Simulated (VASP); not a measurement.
# Sn3PbS4 in VASP: further runs

The runs below take Sn3PbS4 through single point, relaxation of cell and atoms, with PBE.

Program: VASP 6.6.1. These are calculated values, not measurements. Logs are shortened: lines on timing, memory, paths and dates and some standing lists are left out, and cuts for length are marked.

## Step 1: The cell of the first run

It takes space group Cm (No. 8, monoclinic). The conventional cell has a = 12.451 Å, b = 8.283 Å, c = 4.201 Å, α = 90.00°, β = 107.05°, γ = 90.00°. Sn (site symmetry 1) has 5 S at 2.59 to 3.19 Å within 3.4 Å. Sn (site symmetry m) has 5 S at 2.62 to 3.00 Å within 3.5 Å. Within 3.8 Å of Pb (site symmetry m) lie 6 S at 2.74 to 3.76 Å and 2 Sn at 3.69 Å. Within 3.4 Å of S (site symmetry 1) lie 3 Sn at 2.59 to 3.00 Å and 2 Pb at 2.97 to 3.03 Å. S (site symmetry m) has 5 Sn at 2.62 to 3.19 Å within 3.5 Å. S (site symmetry m) has 4 Sn at 2.74 to 3.15 Å and 1 Pb at 2.74 Å within 3.6 Å.

## Step 2: Single point, PBE

Input file INCAR:

```
SYSTEM = Sn3PbS4
PREC = Accurate
ENCUT = 520
EDIFF = 1E-6
ISMEAR = 0
SIGMA = 0.1
LREAL = .FALSE.
LASPH = .TRUE.
NELM = 60
ALGO = Normal
ISIF = 2
LWAVE = .FALSE.
LCHARG = .FALSE.
GGA = PE
NBANDS = 50
```

Input file KPOINTS:

```
regular mesh
0
G
  4 4 4
  0 0 0
```

Input file POSCAR:

```
Sn3PbS4
1.0
    6.2252868000     -4.1416400000      0.0000000000
    6.2252868000      4.1416400000      0.0000000000
   -1.2320641000      0.0000000000      4.0163001000
Sn Pb S
3 1 4
Direct
    0.9897060000      0.4968690000      0.0608930000
    0.0041030000      0.0041030000      0.3908560000
    0.4968690000      0.9897060000      0.0608930000
    0.4954390000      0.4954390000      0.3932280000
    0.2716430000      0.7816110000      0.9313800000
    0.2241470000      0.2241470000      0.6141240000
    0.7253800000      0.7253800000      0.6148270000
    0.7816110000      0.2716430000      0.9313800000
```

Potentials or basis: VASP PAW PBE potentials, release 64 (Sn_d, Pb_d, S).

The run is started by

```sh
$ cat potpaw_PBE.64/Sn_d/POTCAR potpaw_PBE.64/Pb_d/POTCAR potpaw_PBE.64/S/POTCAR > POTCAR
$ mpirun -np 1 vasp_std > vasp.out
```

OUTCAR:

```text
SYSTEM = Sn3PbS4
   PREC = Accurate
   ENCUT = 520
   EDIFF = 1E-6
   ISMEAR = 0
   LREAL = .FALSE.
   LASPH = .TRUE.
   NELM = 60
   ISIF = 2
   GGA = PE

 ion  position               nearest neighbor table
   1  0.990  0.497  0.061-   8 2.59   7 2.74   6 2.78   7 3.15   6 3.19   4 3.69   2 3.74
   2  0.004  0.004  0.391-   6 2.62   5 2.87   8 2.87   8 3.00   5 3.00   1 3.74   3 3.74
   3  0.497  0.990  0.061-   5 2.59   7 2.74   6 2.78   7 3.15   6 3.19   4 3.69   2 3.74
   4  0.495  0.495  0.393-   7 2.74   5 2.97   8 2.97   8 3.03   5 3.03   3 3.69   1 3.69
   5  0.272  0.782  0.931-   3 2.59   2 2.87   4 2.97   2 3.00   4 3.03
   6  0.224  0.224  0.614-   2 2.62   1 2.78   3 2.78   1 3.19   3 3.19
   7  0.725  0.725  0.615-   1 2.74   3 2.74   4 2.74   1 3.15   3 3.15
   8  0.782  0.272  0.931-   1 2.59   2 2.87   4 2.97   2 3.00   4 3.03

  LATTYP: Found a base centered monoclinic cell.
 ALAT       =    12.4505736000
 B/A-ratio  =     0.6652930432
 C/A-ratio  =     0.3374165388
 COS(beta)  =    -0.2932767110

  Lattice vectors:

 A1 = (   6.2252868000,  -4.1416400000,   0.0000000000)
 A2 = (   6.2252868000,   4.1416400000,   0.0000000000)
 A3 = (  -1.2320641000,   0.0000000000,   4.0163001000)

Analysis of symmetry for initial positions (statically):
=====================================================================
 Subroutine PRICEL returns:
 Original cell was already a primitive cell.

 Routine SETGRP: Setting up the symmetry group for a
 base centered monoclinic supercell.

 Subroutine GETGRP returns: Found  2 space group operations
 (whereof  2 operations were pure point group operations)
 out of a pool of  4 trial point group operations.

The static configuration has the point symmetry C_1h.

Analysis of symmetry for dynamics (positions and initial velocities):
=====================================================================
 Subroutine PRICEL returns:
 Original cell was already a primitive cell.

 Routine SETGRP: Setting up the symmetry group for a
 base centered monoclinic supercell.

 Subroutine GETGRP returns: Found  2 space group operations
 (whereof  2 operations were pure point group operations)
 out of a pool of  4 trial point group operations.

The dynamic configuration has the point symmetry C_1h.

 Subroutine INISYM returns: Found  2 space group operations
 (whereof  2 operations are pure point group operations),
 and found     1 'primitive' translations

[... 110 lines left out ...]
   NFREE  =      0    steps in history (QN), initial steepest desc. (CG)
   ISIF   =      2    stress and relaxation
   ISYM   =      2    0-nonsym 1-usesym 2-fastsym
   POTIM  = 0.5000    time-step for ionic-motion
   TEBEG  =    0.0;   TEEND  =   0.0 temperature during run
   PSTRESS=    0.0 pullay stress
   NELECT =      80.0000    total number of electrons
   NUPDOWN=      -1.0000    fix difference up-down
   EMIN   =  10.00;   EMAX   =-10.00  energy-range for DOS
   EFERMI =   0.00;   METHOD = LEGACY
   ISMEAR =     0;   SIGMA  =   0.10  broadening in eV -4-tet -1-fermi 0-gaus
   EFERMI_NEDOS =   21; number of points for ismear=-14 and -15
   IALGO  =     38    algorithm
   IMIX   =      4    mixing-type and parameters
     AMIX     =   0.40;   BMIX     =  1.00
     AMIX_MAG =   1.60;   BMIX_MAG =  1.00
  volume/ion in A,a.u.               =      25.89       174.70
  Fermi-wavevector in a.u.,A,eV,Ry     =   1.192273  2.253068 19.340869  1.421514
  Thomas-Fermi vector in A             =   2.328315
   LORBIT       =      0    0 simple, 1 ext, 2 COOP (PROOUT), +10 PAW based schemes
   GGA     = PE    functional components
   LHFCALC =     F    Hartree Fock is set to
   AEXX    =    0.0000 exact exchange contribution
   IVDW    =     0    specifies the selected vdW correction
   LEPSILON=     F    determine dielectric tensor
   LRPA    =     F    only Hartree local field effects (RPA)
 non-spin polarized calculation
 Gauss-broadening in eV      SIGMA  =   0.10
  energy-cutoff  :      520.00
  volume of cell :      207.10
 maximum number of plane-waves:      5594
   NGX = 27   NGY = 27   NGZ = 15

 number of electron      80.0000011 magnetization

 Free energy of the ion-electron system (eV)
  ---------------------------------------------------
  ext. energy  EPLUGINS =         0.00000000
  ---------------------------------------------------
  free energy    TOTEN  =       -35.22302560 eV

  energy without entropy =      -35.22302554  energy(sigma->0) =      -35.22302557

 E-fermi :   5.7589     XC(G=0):  -9.5667

 val. band max:        5.4362607846   @ k =   0.5000   0.5000   0.5000
 cond. band min:       6.0815977342   @ k =   0.5000   0.5000   0.0000
 fundamental gap:      0.6453369496
 Fermi energy:         5.7589360080

 k-point     1 :       0.0000    0.0000    0.0000
  band No.  band energies     occupation
      1     -15.7720      2.00000
      2     -15.7659      2.00000
      3     -15.7368      2.00000
      4     -15.7247      2.00000
      5     -15.7221      2.00000
      6     -15.7183      2.00000
[... 1261 lines left out ...]
     49      10.2391      0.00000
     50      10.3952      0.00000

------------------------ aborting loop because EDIFF is reached ----------------------------------------

  FORCE on cell =-STRESS in cart. coord.  units (eV):
  Direction    XX          YY          ZZ          XY          YZ          ZX
  --------------------------------------------------------------------------------------
  -------------------------------------------------------------------------------------
  Total       -0.0699011     -0.1457564     -0.1327160      0.0000000      0.0000000      0.0088730
  in kB       -0.5407625     -1.1275877     -1.0267057      0.0000000      0.0000000      0.0686422
  external PRESSURE =      -0.8983520 kB  Pullay stress =       0.0000000 kB

 VOLUME and BASIS-vectors are now :
 -----------------------------------------------------------------------------
  energy-cutoff  :      520.00
  volume of cell :      207.10
      direct lattice vectors                 reciprocal lattice vectors
     6.225286800 -4.141640000  0.000000000     0.080317585 -0.120725123  0.024638700
     6.225286800  4.141640000  0.000000000     0.080317585  0.120725123  0.024638700
    -1.232064100  0.000000000  4.016300100     0.000000000  0.000000000  0.248985378

 POSITION                                       TOTAL-FORCE (eV/Angst)
 -----------------------------------------------------------------------------------
      9.17933     -2.04115      0.24456        -0.007204     -0.002766      0.005245
     -0.43047      0.00000      1.56979         0.008518      0.000000     -0.002231
      9.17933      2.04115      0.24456        -0.007204      0.002766      0.005245
      5.68402      0.00000      1.57932         0.005737      0.000000     -0.003675
      5.40929      2.11210      3.74070        -0.011440      0.000530      0.003032
      2.03412      0.00000      2.46651         0.011795      0.000000     -0.005102
      8.27389      0.00000      2.46933         0.011238      0.000000     -0.005548
      5.40929     -2.11210      3.74070        -0.011440     -0.000530      0.003032
 -----------------------------------------------------------------------------------
    total drift:                               -0.000387     -0.000000      0.001188

  FREE ENERGIE OF THE ION-ELECTRON SYSTEM (eV)
  ---------------------------------------------------
  free  energy   TOTEN  =       -35.2230255966 eV

  energy  without entropy=      -35.2230255436  energy(sigma->0) =      -35.22302557
```

Run time: 2.2 min. Hardware: 1 thread of Intel Xeon 6975P-C (Granite Rapids), shared host; peak memory 0.43 GiB.

What came out:

| Quantity | Value |
| --- | --- |
| Free energy | -35.2230 eV |
| Pressure | -0.1 GPa |
| Largest force | 0.013 eV/Å |
| Band gap on the k mesh | 0.65 eV (least direct gap 0.98 eV) |

Forces on the atoms (eV/Å):
```
Sn  -0.007 -0.003  0.005
Sn   0.009  0.000 -0.002
Sn  -0.007  0.003  0.005
Pb   0.006  0.000 -0.004
S   -0.011  0.001  0.003
S    0.012  0.000 -0.005
S    0.011  0.000 -0.006
S   -0.011 -0.001  0.003
```

Levels at points of the mesh, in eV from the valence-band top:
```
           k point  band 36  band 37  band 38  band 39  band 40  band 41  band 42  band 43  band 44  band 45
(0.00, 0.00, 0.00)    -1.79    -1.68    -1.03    -0.74    -0.49     1.64     1.69     2.58     2.74     3.10
(0.50, 0.00, 0.00)    -1.69    -1.32    -1.14    -0.69    -0.49     1.94     2.08     2.80     2.96     2.99
(0.50, 0.50, 0.00)    -1.80    -1.70    -0.71    -0.39    -0.33     0.65     1.23     1.45     2.23     2.51
(0.00, 0.00, 0.50)    -1.67    -1.66    -1.57    -0.68    -0.20     1.52     1.62     1.96     2.47     3.02
(0.50, 0.00, 0.50)    -2.42    -1.78    -1.47    -1.26    -1.24     1.74     1.76     3.06     3.09     3.86
(0.50, 0.50, 0.50)    -2.04    -1.77    -1.72    -0.76     0.00     1.54     1.68     2.11     2.66     2.83
```

Caveat: spin-orbit coupling is left out, which moves the levels of the heavy elements.

## Step 3: Relaxation of cell and atoms, PBE

This run uses another cell than the first one, of 25.33 Å³/atom.

Input file INCAR:

```
ALGO = Normal
EDIFF = 1E-7
EDIFFG = -0.025
ENCUT = 600
GGA = PE
IBRION = 2
ISIF = 3
ISMEAR = 0
LASPH = True
LCHARG = False
LREAL = False
LWAVE = False
NELM = 100
NSW = 80
PREC = Accurate
SIGMA = 0.1
```

Input file KPOINTS:

```
k-points
0
Gamma
  4 2 2
```

Input file POSCAR:

```
Sn3PbS4
1.0
   -1.2219814231      0.0142938529      4.0125069496
   -6.1559437595      4.0230031547      0.0203838125
   -6.2289361857     -4.1327178541     -0.0314876434
Sn Pb S
3 1 4
Direct
    0.0618057151      0.0151129372      0.5006940804
    0.3949288499      0.9949316773      0.9981907868
    0.0499473323      0.4953709366      0.0100986636
    0.4002642097      0.5126220544      0.5064595326
    0.9268710906      0.7174507669      0.2258179516
    0.6030544684      0.7834044175      0.7816659086
    0.6112702741      0.2788724306      0.2649003169
    0.9494390600      0.2133367794      0.7232747595
```

Potentials or basis: VASP PAW PBE potentials, release 64 (Sn_d, Pb_d, S).

The run is started by

```sh
$ cat potpaw_PBE.64/Sn_d/POTCAR potpaw_PBE.64/Pb_d/POTCAR potpaw_PBE.64/S/POTCAR > POTCAR
$ mpirun -np 1 vasp_std > vasp.out
```

It took 13 min on 1 thread of Intel Xeon 6975P-C (Granite Rapids), shared host; peak memory 0.43 GiB.

Results (log left out):

```yaml
Free_energy: -35.2326 eV
Relaxed_volume: 26.07 Å³/atom
Relaxed_cell: a = 4.188 Å, b = 7.498 Å, c = 7.499 Å, α = 67.19°, β = 76.60°, γ = 76.62°
Space_group_after_relaxing_to_0.1_Å: Cm (No. 8)
Energy_gained_by_relaxing: 13.6 meV/atom
Ionic_steps: 14
Pressure_after_relaxing: 0.0 GPa
Largest_force_after_relaxing: 0.019 eV/Å
Band_gap_on_the_k_mesh: 0.65 eV (least direct gap 0.96 eV)
```

Forces in eV/Å, atoms in the order of the input:
```
Sn  -0.003 -0.004 -0.005
Sn   0.012  0.001 -0.002
Sn  -0.003 -0.002  0.010
Pb   0.013  0.003 -0.006
S   -0.009 -0.004 -0.006
S   -0.012  0.000  0.002
S   -0.004 -0.005 -0.006
S    0.006  0.012  0.013
```

The path:
| step | energy change (eV) | largest force (eV/Å) | pressure (GPa) | volume (Å³) |
| --- | --- | --- | --- | --- |
| 1 | 0.0000 | 0.4697 | 1.28 | 202.68 |
| 2 | -0.0532 | 0.3260 | -0.60 | 208.67 |
| 3 | -0.0532 | 0.3261 | -0.60 | 208.67 |
| 4 | -0.0832 | 0.2056 | -0.31 | 207.84 |
| 5 | -0.0966 | 0.1736 | 0.10 | 206.80 |
| 6 | -0.1017 | 0.0945 | 0.02 | 207.20 |
| 7 | -0.1043 | 0.1072 | -0.08 | 207.74 |
| 8 | -0.1066 | 0.0548 | 0.15 | 207.37 |
| 9 | -0.1066 | 0.0555 | 0.16 | 207.35 |
| 10 | -0.1078 | 0.0355 | -0.05 | 208.39 |
| 11 | -0.1078 | 0.0360 | -0.05 | 208.41 |
| 12 | -0.1083 | 0.0341 | 0.01 | 208.30 |
| 13 | -0.1084 | 0.0336 | 0.04 | 208.25 |
| 14 | -0.1087 | 0.0189 | 0.00 | 208.55 |

Final structure:
```yaml
crystal:
  lattice:
    - [-1.20017, -0.00073, 4.01281]
    - [-6.24528, 4.14913, -0.05640]
    - [-6.24654, -4.14960, -0.05518]
  atoms:
    - { symbol: Sn, position: [0.05630, 0.01196, 0.50431] }
    - { symbol: Sn, position: [0.39774, 0.99435, 0.99481] }
    - { symbol: Sn, position: [0.05387, 0.50485, 0.01040] }
    - { symbol: Pb, position: [0.40025, 0.50318, 0.50336] }
    - { symbol: S, position: [0.93763, 0.72715, 0.21721] }
    - { symbol: S, position: [0.60720, 0.77670, 0.77645] }
    - { symbol: S, position: [0.60843, 0.27562, 0.27599] }
    - { symbol: S, position: [0.93616, 0.21731, 0.72858] }
```

Levels at points of the mesh, in eV from the valence-band top:
| k point | band 37 | band 38 | band 39 | band 40 | band 41 | band 42 | band 43 | band 44 |
| --- | --- | --- | --- | --- | --- | --- | --- | --- |
| (0.00, 0.00, 0.00) | -1.70 | -0.99 | -0.68 | -0.49 | 1.66 | 1.71 | 2.59 | 2.72 |
| (0.50, 0.00, 0.00) | -1.65 | -1.53 | -0.67 | -0.21 | 1.53 | 1.61 | 2.01 | 2.51 |
| (0.00, 0.50, 0.00) | -1.29 | -1.08 | -0.70 | -0.50 | 2.00 | 2.13 | 2.76 | 2.95 |
| (0.50, 0.50, 0.00) | -1.80 | -1.47 | -1.28 | -1.26 | 1.77 | 1.80 | 3.03 | 3.10 |
| (0.00, 0.00, 0.50) | -1.29 | -1.09 | -0.70 | -0.50 | 2.00 | 2.14 | 2.75 | 2.94 |
| (0.50, 0.00, 0.50) | -1.80 | -1.46 | -1.28 | -1.26 | 1.78 | 1.79 | 3.04 | 3.09 |
| (0.00, 0.50, 0.50) | -1.71 | -0.68 | -0.34 | -0.31 | 0.65 | 1.27 | 1.48 | 2.29 |
| (0.50, 0.50, 0.50) | -1.82 | -1.74 | -0.77 | 0.00 | 1.52 | 1.67 | 2.12 | 2.75 |

Caveat: the k points lie up to 0.46 Å⁻¹ apart in the final cell; spin-orbit coupling is left out, which moves the levels of the heavy elements. A k mesh can miss the band edges.
